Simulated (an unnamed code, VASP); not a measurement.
One calculation of Ca2MgN2, two programs

```
Ca Mg N
1.0
     3.10553   -1.79874    0.00000
     3.10553    1.79874    0.00000
    -0.01191    0.00000    8.23097
Ca Mg N
2 1 2
Direct
  0.66628 0.66628 0.27556
  0.33372 0.33372 0.72444
  0.00000 0.00000 0.00000
  0.66779 0.66779 0.84165
  0.34026 0.34026 0.15835
```

Alike in both runs: task single point; functional PBE; k mesh 2 × 2 × 1; occupations gaussian, width 0.1 eV; collinear spin.

|  | VASP | unnamed code |
| --- | --- | --- |
| version | VASP 6.6.1 | unnamed code |
| potentials or method | VASP PAW PBE potentials, release 64 (Ca_sv, Mg, N) | scalar-relativistic, plane waves, PAW |
| plane-wave cutoff (eV) | 600 | 420 |
| valence electrons in the cell | 32 | 40 |

The unnamed code gave:

* gap on the k mesh at the Fermi level (eV): none
* pressure (GPa): -1.1
* traceless stress, the component that is largest in VASP (GPa): 1.57
* rms of the force components (eV/Å): 0.164
* net moment per atom (μB): 0.10
* size of the moment on the site where the two differ most (μB): 0.20

Which values does VASP return?

gap on the k mesh at the Fermi level (eV): none; pressure (GPa): -0.9; traceless stress, the component that is largest in VASP (GPa): 1.46; rms of the force components (eV/Å): 0.165; net moment per atom (μB): 0.10; size of the moment on the site where the two differ most (μB): 0.15.

Site moments also hang on the region over which each program counts them. Atom by atom the forces differ by 0.027 eV/Å (rms over components). A gap of «none» marks a metal or a gap that the smearing closes. With one functional, cell and mesh, what is left measures potentials, basis and numerics. VASP's potentials hold 32 valence electrons a cell and the unnamed code's 40, so a difference there can come from the potentials and not from the codes. The unnamed code's warnings: seeded moment not kept.

The k mesh is coarse, so the values compare programs but aren't converged.

Time and hardware:

|  | VASP | unnamed code |
| --- | --- | --- |
| wall time | not given | 1.8 s |
| run on | 1 core | 1 thread |
| processor | Intel Xeon Platinum 8259CL (Skylake/Cascade Lake) | not recorded |
| launch command | `mpirun -np 1 vasp_std > vasp.out` | `dft run input.yaml --threads 1 --pin off --max-ram 1331MiB --backend cpu --events-out ev --progress --plain --runs-dir out` |

Each time is that of a single run on a host shared with other jobs, which can slow it. A run may also have computed things that aren't shown. The unnamed code was a development build.
